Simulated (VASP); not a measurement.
# Sc (Im-3m) in VASP: a series of runs

Runs on Sc. Level: revPBE. Tasks: single point.

All numbers are computed with VASP 6.6.1; they aren't measurements. Logs are shortened: lines on timing, memory, paths and dates and some standing lists are left out, and cuts for length are marked.

**1. The cell of the first run**

Symmetry: Im-3m, No. 229, cubic system. Conventional cell: a = 3.717 Å, b = 3.717 Å, c = 3.717 Å, α = 90.00°, β = 90.00°, γ = 90.00°. Within 4.2 Å of Sc (site symmetry m-3m) lie 14 Sc at 3.22 to 3.72 Å.

This isn't the form of Sc at room conditions, which is hcp.

**2. Single point, revPBE**

INCAR reads:

```
SYSTEM = Sc
ALGO = Normal ; EDIFF = 1E-6
ENCUT = 500 ; GGA = RE
GGA_COMPAT = .FALSE. ; ISIF = 2
ISMEAR = -1 ; LASPH = .TRUE.
LCHARG = .FALSE. ; LREAL = .FALSE.
LWAVE = .FALSE. ; NBANDS = 12
NELM = 120 ; PREC = Accurate
SIGMA = 0.1
```

KPOINTS reads:

```
k-points
0
G
  12 12 12
  0 0 0
```

POSCAR reads:

```
Sc
1.0
   -1.8584046764      1.8584046764      1.8584046764
    1.8584046764     -1.8584046764      1.8584046764
    1.8584046764      1.8584046764     -1.8584046764
Sc
1
Direct
    0.0000000000      0.0000000000      0.0000000000
```

Potentials or basis: VASP PAW PBE potentials, release 64 (Sc_sv).

On the command line:

```sh
> cat potpaw_PBE.64/Sc_sv/POTCAR > POTCAR
> mpirun -np 1 vasp_std > vasp.out
```

OUTCAR:

```text
SYSTEM = Sc
   EDIFF = 1E-6
   ENCUT = 500
   GGA = RE
   ISIF = 2
   ISMEAR = -1
   LASPH = .TRUE.
   LREAL = .FALSE.
   NELM = 120
   PREC = Accurate

 ion  position               nearest neighbor table
   1  0.000  0.000  0.000-

  LATTYP: Found a body centered cubic cell.
 ALAT       =     3.7168093528

  Lattice vectors:

 A1 = (  -1.8584046764,   1.8584046764,   1.8584046764)
 A2 = (   1.8584046764,  -1.8584046764,   1.8584046764)
 A3 = (   1.8584046764,   1.8584046764,  -1.8584046764)

Analysis of symmetry for initial positions (statically):
=====================================================================
 Subroutine PRICEL returns:
 Original cell was already a primitive cell.

 Routine SETGRP: Setting up the symmetry group for a
 body centered cubic supercell.

 Subroutine GETGRP returns: Found 48 space group operations
 (whereof 48 operations were pure point group operations)
 out of a pool of 48 trial point group operations.

The static configuration has the point symmetry O_h .

Analysis of symmetry for dynamics (positions and initial velocities):
=====================================================================
 Subroutine PRICEL returns:
 Original cell was already a primitive cell.

 Routine SETGRP: Setting up the symmetry group for a
 body centered cubic supercell.

 Subroutine GETGRP returns: Found 48 space group operations
 (whereof 48 operations were pure point group operations)
 out of a pool of 48 trial point group operations.

The dynamic configuration has the point symmetry O_h .

 Subroutine INISYM returns: Found 48 space group operations
 (whereof 48 operations are pure point group operations),
 and found     1 'primitive' translations

----------------------------------------------------------------------------------------

                                     Primitive cell

  volume of cell :      25.6733

  direct lattice vectors                    reciprocal lattice vectors
    -1.858404676  1.858404676  1.858404676     0.000000000  0.269047967  0.269047967
     1.858404676 -1.858404676  1.858404676     0.269047967  0.000000000  0.269047967
     1.858404676  1.858404676 -1.858404676     0.269047967  0.269047967  0.000000000

  length of vectors
     3.218851321  3.218851321  3.218851321     0.380491284  0.380491284  0.380491284

  position of ions in fractional coordinates (direct lattice)
     0.000000000  0.000000000  0.000000000

  ion indices of the primitive-cell ions
   primitive index   ion index
                 1           1

----------------------------------------------------------------------------------------

 KPOINTS: k-points

Automatic generation of k-mesh.
 Grid dimensions read from file:
 generate k-points for:   12   12   12

 Generating k-lattice:

  Cartesian coordinates                     Fractional coordinates (reciprocal lattice)
     0.000000000  0.022420664  0.022420664     0.083333333  0.000000000  0.000000000
     0.022420664  0.000000000  0.022420664     0.000000000  0.083333333  0.000000000
     0.022420664  0.022420664  0.000000000     0.000000000  0.000000000  0.083333333

  Length of vectors
     0.031707607  0.031707607  0.031707607

  Shift w.r.t. Gamma in fractional coordinates (k-lattice)
     0.000000000  0.000000000  0.000000000

 Subroutine IBZKPT returns following result:
 ===========================================

 Found     72 irreducible k-points:

 Following reciprocal coordinates:
            Coordinates               Weight
  0.000000  0.000000  0.000000      1.000000
  0.083333  0.000000  0.000000     12.000000
  0.166667  0.000000  0.000000     12.000000
  0.250000  0.000000  0.000000     12.000000
  0.333333  0.000000  0.000000     12.000000
  0.416667  0.000000  0.000000     12.000000
[... 16 lines left out ...]
  0.333333  0.083333  0.083333     24.000000
  0.416667  0.083333  0.083333     12.000000
 [... further k-points ...]
   k-points           NKPTS =     72   k-points in BZ     NKDIM =     72   number of bands    NBANDS=     12
   number of dos      NEDOS =    301   number of ions     NIONS =      1
   total plane-waves  NPLWV =  13824
   dimension x,y,z NGX =    24 NGY =   24 NGZ =   24
   dimension x,y,z NGXF=    48 NGYF=   48 NGZF=   48
   ions per type =               1
   NGX,Y,Z   is equivalent  to a cutoff of  12.40, 12.40, 12.40 a.u.
   NGXF,Y,Z  is equivalent  to a cutoff of  24.79, 24.79, 24.79 a.u.
 SYSTEM =  Sc
   PREC   = accura    normal or accurate (medium, high low for compatibility)
   ISTART =      0    job   : 0-new  1-cont  2-samecut
   ICHARG =      2    charge: 1-file 2-atom 10-const
   ISPIN  =      1    spin polarized calculation?
   LNONCOLLINEAR =      F non collinear calculations
   LSORBIT =      F    spin-orbit coupling
   LASPH  =      T    aspherical Exc in radial PAW
   ENCUT  =  500.0 eV  36.75 Ry    6.06 a.u.   5.87  5.87  5.87*2*pi/ulx,y,z
   NELM   =    120;   NELMIN=  2; NELMDL= -5     # of ELM steps
   EDIFF  = 0.1E-05   stopping-criterion for ELM
   LREAL  =      F    real-space projection
   EDIFFG = 0.1E-04   stopping-criterion for IOM
   NSW    =      0    number of steps for IOM
   IBRION =     -1    ionic relax: 0-MD 1-quasi-New 2-CG
   NFREE  =      0    steps in history (QN), initial steepest desc. (CG)
   ISIF   =      2    stress and relaxation
   ISYM   =      2    0-nonsym 1-usesym 2-fastsym
   POTIM  = 0.5000    time-step for ionic-motion
   TEBEG  =    0.0;   TEEND  =   0.0 temperature during run
   PSTRESS=    0.0 pullay stress
   NELECT =      11.0000    total number of electrons
   NUPDOWN=      -1.0000    fix difference up-down
   EMIN   =  10.00;   EMAX   =-10.00  energy-range for DOS
   EFERMI =   0.00;   METHOD = LEGACY
   ISMEAR =    -1;   SIGMA  =   0.10  broadening in eV -4-tet -1-fermi 0-gaus
   EFERMI_NEDOS =   21; number of points for ismear=-14 and -15
   IALGO  =     38    algorithm
   IMIX   =      4    mixing-type and parameters
     AMIX     =   0.40;   BMIX     =  1.00
     AMIX_MAG =   1.60;   BMIX_MAG =  1.00
  volume/ion in A,a.u.               =      25.67       173.25
  Fermi-wavevector in a.u.,A,eV,Ry     =   1.234181  2.332263 20.724423  1.523202
  Thomas-Fermi vector in A             =   2.368881
   LORBIT       =      0    0 simple, 1 ext, 2 COOP (PROOUT), +10 PAW based schemes
   GGA     = RE    functional components
   LHFCALC =     F    Hartree Fock is set to
   AEXX    =    0.0000 exact exchange contribution
   IVDW    =     0    specifies the selected vdW correction
   LEPSILON=     F    determine dielectric tensor
   LRPA    =     F    only Hartree local field effects (RPA)
 non-spin polarized calculation
  energy-cutoff  :      500.00
  volume of cell :       25.67
 maximum number of plane-waves:       682
   NGX = 11   NGY = 11   NGZ = 11

 number of electron      10.9999997 magnetization

 Free energy of the ion-electron system (eV)
  ---------------------------------------------------
  ext. energy  EPLUGINS =         0.00000000
  ---------------------------------------------------
  free energy    TOTEN  =        -5.94076093 eV

  energy without entropy =       -5.85945751  energy(sigma->0) =       -5.90010922

 E-fermi :   3.6318     XC(G=0):  -9.6310

 val. band max:        3.6223244615   @ k =  -0.4167   0.5000   0.0833
 cond. band min:       3.6557699601   @ k =   0.2500   0.1667   0.0833
 fundamental gap:      0.0334454985
 Fermi energy:         3.6317500437

 k-point     1 :       0.0000    0.0000    0.0000
  band No.  band energies     occupation
      1     -46.1598      2.00000
      2     -24.5411      2.00000
      3     -24.5411      2.00000
      4     -24.5411      2.00000
      5      -1.5182      2.00000
      6       5.0594      0.00000
      7       5.0594      0.00000
      8       5.0594      0.00000
      9       6.3797      0.00000
     10       6.3797      0.00000
     11      17.4507      0.00000
     12      17.4507      0.00000

 k-point     2 :       0.0833    0.0000    0.0000
  band No.  band energies     occupation
      1     -46.1563      2.00000
      2     -24.5645      2.00000
      3     -24.5486      2.00000
      4     -24.5412      2.00000
      5      -1.3396      2.00000
      6       4.9729      0.00000
      7       5.0233      0.00000
      8       5.1883      0.00000
      9       6.2837      0.00000
     10       6.3849      0.00000
     11      17.0946      0.00000
     12      17.3957      0.00000

 k-point     3 :       0.1667    0.0000    0.0000
  band No.  band energies     occupation
      1     -46.1468      2.00000
      2     -24.6278      2.00000
      3     -24.5689      2.00000
      4     -24.5414      2.00000
      5      -0.8243      2.00000
      6       4.7472      0.00003
      7       4.8402      0.00001
      8       5.5601      0.00000
      9       6.1465      0.00000
     10       6.4081      0.00000
     11      15.9354      0.00000
     12      16.9008      0.00000
[... 286 lines left out ...]
 k-point    23 :       0.3333    0.0833    0.0833
  band No.  band energies     occupation
      1     -46.1097      2.00000
      2     -24.8411      2.00000
      3     -24.6540      2.00000
      4     -24.5633      2.00000
      5       1.9487      2.00000
      6       3.7816      0.36522
      7       3.8711      0.16732
      8       6.4175      0.00000
      9       6.6412      0.00000
     10       7.8029      0.00000
     11      10.7863      0.00000
     12      13.6807      0.00000

 k-point    24 :       0.4167    0.0833    0.0833
  band No.  band energies     occupation
      1     -46.1066      2.00000
      2     -24.8559      2.00000
      3     -24.6652      2.00000
      4     -24.5638      2.00000
      5       2.2361      2.00000
      6       3.8056      0.29890
      7       3.8154      0.27488
      8       6.4352      0.00000
      9       6.6717      0.00000
     10       8.0725      0.00000
     11      10.1435      0.00000
     12      13.4841      0.00000

 [... further k-points ...]

------------------------ aborting loop because EDIFF is reached ----------------------------------------

  FORCE on cell =-STRESS in cart. coord.  units (eV):
  Direction    XX          YY          ZZ          XY          YZ          ZX
  --------------------------------------------------------------------------------------
  -------------------------------------------------------------------------------------
  Total        0.0025403      0.0025403      0.0025403     -0.0000000      0.0000000     -0.0000000
  in kB        0.1585325      0.1585325      0.1585325     -0.0000000      0.0000000     -0.0000000
  external PRESSURE =       0.1585325 kB  Pullay stress =       0.0000000 kB

 VOLUME and BASIS-vectors are now :
 -----------------------------------------------------------------------------
  energy-cutoff  :      500.00
  volume of cell :       25.67
      direct lattice vectors                 reciprocal lattice vectors
    -1.858404676  1.858404676  1.858404676     0.000000000  0.269047967  0.269047967
     1.858404676 -1.858404676  1.858404676     0.269047967  0.000000000  0.269047967
     1.858404676  1.858404676 -1.858404676     0.269047967  0.269047967  0.000000000

 POSITION                                       TOTAL-FORCE (eV/Angst)
 -----------------------------------------------------------------------------------
      0.00000      0.00000      0.00000         0.000000      0.000000      0.000000
 -----------------------------------------------------------------------------------
    total drift:                                0.000000      0.000000      0.000000

  FREE ENERGIE OF THE ION-ELECTRON SYSTEM (eV)
  ---------------------------------------------------
  free  energy   TOTEN  =        -5.9407609251 eV

  energy  without entropy=       -5.8594575117  energy(sigma->0) =       -5.90010922
```

Run time: 10 s. Hardware: 1 thread of Intel Xeon Platinum 8259CL at 2.50GHz (Skylake/Cascade Lake), shared host; peak memory 0.15 GiB.

Results:

| Property | Result |
| --- | --- |
| Free energy | -5.9408 eV |
| Pressure | 0.0 GPa |
| Band gap on the k mesh | zero (an odd number of electrons rules out a gap without spin polarisation) |

Caveat: the PAW data sets were made with another functional, which shifts forces and pressure a little.

**3. Single point, revPBE (22.59 Å³/atom)**

This run uses another cell than the first one, of 22.59 Å³/atom.

INCAR reads:

```
ALGO = Normal
EDIFF = 1E-6
ENCUT = 500
GGA = RE
GGA_COMPAT = False
ISIF = 2
ISMEAR = -1
LASPH = True
LCHARG = False
LREAL = False
LWAVE = False
NBANDS = 12
NELM = 120
PREC = Accurate
SIGMA = 0.1
```

KPOINTS reads:

```
k-points
0
Gamma
  13 13 13
```

POSCAR reads:

```
Sc
1.0
   -1.7808794138      1.7808794138      1.7808794138
    1.7808794138     -1.7808794138      1.7808794138
    1.7808794138      1.7808794138     -1.7808794138
Sc
1
Direct
    0.0000000000      0.0000000000      0.0000000000
```

Potentials or basis: VASP PAW PBE potentials, release 64 (Sc_sv).

On the command line:

```sh
> cat potpaw_PBE.64/Sc_sv/POTCAR > POTCAR
> mpirun -np 1 vasp_std > vasp.out
```

Run time: 10 s. Hardware: 1 thread of Intel Xeon Platinum 8259CL at 2.50GHz (Skylake/Cascade Lake), shared host; peak memory 0.15 GiB.

It converged, with:

| Property | Result |
| --- | --- |
| Free energy | -5.8692 eV |
| Pressure | 7.9 GPa |
| Band gap on the k mesh | zero (an odd number of electrons rules out a gap without spin polarisation) |

Levels at points of the mesh, in eV from the Fermi level:
| k point | band 2 | band 3 | band 4 | band 5 | band 6 | band 7 | band 8 | band 9 |
| --- | --- | --- | --- | --- | --- | --- | --- | --- |
| (0.00, 0.00, 0.00) | -27.77 | -27.77 | -27.77 | -5.41 | 1.59 | 1.59 | 1.59 | 3.14 |

Caveat: the cell stands under pressure; the PAW data sets were made with another functional, which shifts forces and pressure a little.

**4. Single point, revPBE (24.65 Å³/atom)**

This run uses another cell than the first one, of 24.65 Å³/atom.

INCAR reads:

```
  PREC = Accurate
  ENCUT = 500
  EDIFF = 1E-6
  ISMEAR = -1
  SIGMA = 0.1
  LREAL = F
  LASPH = T
  NELM = 120
  ALGO = Normal
  ISIF = 2
  LWAVE = F
  LCHARG = F
  GGA = RE
  NBANDS = 12
  GGA_COMPAT = F
```

KPOINTS reads:

```
Automatic mesh
0
Gamma
  13 13 13
```

POSCAR reads:

```
Sc
1.0
   -1.8332880208      1.8332880208      1.8332880208
    1.8332880208     -1.8332880208      1.8332880208
    1.8332880208      1.8332880208     -1.8332880208
Sc
1
Direct
    0.0000000000      0.0000000000      0.0000000000
```

On the command line:

```sh
> cat potpaw_PBE.64/Sc_sv/POTCAR > POTCAR
> mpirun -np 1 vasp_std > vasp.out
```

Run time: 11 s. Hardware: 1 thread of Intel Xeon Platinum 8259CL at 2.50GHz (Skylake/Cascade Lake), shared host; peak memory 0.15 GiB.

Results (log left out):

- Free energy: -5.9332 eV
- Pressure: 2.2 GPa
- Band gap on the k mesh: zero (an odd number of electrons rules out a gap without spin polarisation)

Levels at points of the mesh, in eV from the Fermi level:
```csv
k point,band 2,band 3,band 4,band 5,band 6,band 7,band 8,band 9
"(0.00, 0.00, 0.00)",-28.05,-28.05,-28.05,-5.24,1.48,1.48,1.48,2.87
```

Caveat: the PAW data sets were made with another functional, which shifts forces and pressure a little.

**5. Single point, revPBE (25.67 Å³/atom)**

INCAR reads:

```
PREC = Accurate
ENCUT = 500
EDIFF = 1E-6
ISMEAR = -1
SIGMA = 0.1
LREAL = False
LASPH = True
NELM = 120
ALGO = Normal
ISIF = 2
LWAVE = False
LCHARG = False
GGA = RE
NBANDS = 12
GGA_COMPAT = False
```

KPOINTS is that of step 4.

POSCAR reads:

```
Sc
1.0
   -1.8584046764      1.8584046764      1.8584046764
    1.8584046764     -1.8584046764      1.8584046764
    1.8584046764      1.8584046764     -1.8584046764
Sc
1
Direct
    0.0000000000      0.0000000000      0.0000000000
```

On the command line:

```sh
> cat potpaw_PBE.64/Sc_sv/POTCAR > POTCAR
> mpirun -np 1 vasp_std > vasp.out
```

It took 11 s on 1 thread of Intel Xeon Platinum 8259CL at 2.50GHz (Skylake/Cascade Lake), shared host; peak memory 0.15 GiB.

It converged, with:

- Free energy: -5.9407 eV
- Pressure: 0.0 GPa
- Band gap on the k mesh: zero (an odd number of electrons rules out a gap without spin polarisation)

Levels at points of the mesh, in eV from the Fermi level:
```
           k point  band 1  band 2  band 3  band 4  band 5  band 6  band 7  band 8  band 9  band 10
(0.00, 0.00, 0.00)  -49.79  -28.17  -28.17  -28.17   -5.15    1.43    1.43    1.43    2.75     2.75
```

Caveat: the PAW data sets were made with another functional, which shifts forces and pressure a little.

(Part 1 of 2 ends here.)

The gap in the log of VASP goes by the Fermi energy; the results here count the filled bands.